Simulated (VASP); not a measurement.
# Mn3Cu: relaxation of cell and atoms with PBEsol

The system is Mn3Cu.

```
Mn Cu
1.0
     3.48239    0.00000    0.00000
     0.00000    3.48239    0.00000
     0.00000    0.00000    3.48239
Mn Cu
3 1
Direct
  0.00000 0.50000 0.50000
  0.50000 0.00000 0.50000
  0.50000 0.50000 0.00000
  0.00000 0.00000 0.00000
```

```
Program                : VASP 6.6.1
Task                   : relaxation of cell and atoms
Functional             : PBEsol
Potentials or basis    : VASP PAW PBE potentials, release 64 (Mn_pv, Cu)
Cutoff                 : 600 eV
k mesh                 : 12 × 12 × 12
Occupations            : gaussian, width 0.1 eV
Spin                   : no spin polarisation
Dipole correction      : no
Further INCAR settings : ALGO = Fast; EDIFF = 1e-06; IBRION = 2; EDIFFG = -0.01; NSW = 80; ISIF = 3
```

```yaml
Relaxed_volume: 10.53 Å³/atom
Relaxed_cell: a = 3.479 Å, b = 3.479 Å, c = 3.479 Å, α = 90.00°, β = 90.00°, γ = 90.00°
Space_group_after_relaxing_to_0.1_Å: Pm-3m (No. 221)
Energy_gained_by_relaxing: 0.1 meV/atom
Ionic_steps: 3
Pressure_after_relaxing: 0.1 GPa
Band_gap_on_the_k_mesh: zero (bands 25 and 26 overlap by 1.36 eV)
```

Step by step:
```csv
step,energy change (eV),largest force (eV/Å),pressure (GPa),volume (Å³)
1,0.0000,0.0000,-0.69,42.23
2,0.0003,0.0000,1.27,41.95
3,-0.0002,0.0000,0.11,42.11
```

Final structure:
```
CELL_PARAMETERS angstrom
3.47910 0.00000 0.00000
0.00000 3.47910 0.00000
0.00000 0.00000 3.47910
ATOMIC_POSITIONS crystal
Mn 0.00000 0.50000 0.50000
Mn 0.50000 0.00000 0.50000
Mn 0.50000 0.50000 0.00000
Cu 0.00000 0.00000 0.00000
```

Levels at points of the mesh, in eV from the Fermi level:
| k point | band 22 | band 23 | band 24 | band 25 | band 26 | band 27 | band 28 | band 29 |
| --- | --- | --- | --- | --- | --- | --- | --- | --- |
| (0.00, 0.00, 0.00) | 0.35 | 0.35 | 0.35 | 0.92 | 0.92 | 1.56 | 1.92 | 1.92 |
| (0.50, 0.00, 0.00) | -1.07 | -0.80 | -0.79 | -0.30 | -0.06 | -0.06 | 0.16 | 0.19 |
| (0.50, 0.50, 0.00) | -2.21 | -0.84 | -0.84 | -0.44 | -0.44 | -0.40 | 0.33 | 0.33 |
| (0.50, 0.50, 0.50) | -0.49 | -0.49 | -0.49 | 0.28 | 0.28 | 0.28 | 0.35 | 0.60 |

Run time: 5.3 min on 1 thread of Intel(R) Xeon(R) Platinum 8488C (Sapphire Rapids), with other jobs on the host, peak memory 0.24 GiB.

Caveat: the PAW data sets were made with another functional, which shifts forces and pressure a little; the run has no spin polarisation. Spin polarisation is off, so any magnetic state and its effect on volume and gap are missing.
